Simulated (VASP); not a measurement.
A run of VASP 6.6.1 is set up as follows.

File INCAR:

```
SYSTEM = B2AsN
ALGO = Normal
EDIFF = 1E-6
ENCUT = 600
GGA = PE
GGA_COMPAT = .FALSE.
ISIF = 2
ISMEAR = -1
LASPH = .TRUE.
LCHARG = .FALSE.
LREAL = .FALSE.
LWAVE = .FALSE.
NBANDS = 16
NELM = 120
PREC = Accurate
SIGMA = 0.02
```

Contents of KPOINTS:

```
k-points
0
G
  8 8 8
  0 0 0
```

Contents of POSCAR:

```
B2AsN
1.0
    1.5099626808      0.8717773602      4.9512440205
   -1.5099626808      0.8717773602      4.9512440205
    0.0000000000     -1.7435547205      4.9512440205
N As B
1 1 2
Direct
    0.0040305252      0.0040305252      0.0040305252
    0.4993684671      0.4993684671      0.4993684671
    0.6371597768      0.6371597768      0.6371597768
    0.1094412309      0.1094412309      0.1094412309
```

Potentials or basis: VASP PAW PBE potentials, release 64 (N, As, B).

Run with:

```bash
$ cat potpaw_PBE.64/N/POTCAR potpaw_PBE.64/As/POTCAR potpaw_PBE.64/B/POTCAR > POTCAR
$ mpirun -np 1 vasp_std > vasp.out
```

Problem. Predict the band gap on the k mesh.

Solution. Zero (bands 8 and 9 overlap by 0.16 eV).

Problem. Predict the largest force.

Solution. 0.350 eV/Å.

Problem. Estimate the pressure.

Solution. 3.4 GPa.

Forces in eV/Å, atoms in the order of the input:
```
N    0.000  0.000 -0.092
As   0.000  0.000  0.242
B    0.000  0.000  0.200
B    0.000  0.000 -0.350
```

Caveat: the cell stands under pressure; semilocal functionals underestimate gaps, and a narrow one can read as zero.

The PBE single point behind this (4 atoms in its input) needed 1.8 min on one MPI rank of Intel Xeon (Emerald Rapids). The host was shared with other jobs, which can slow a run.
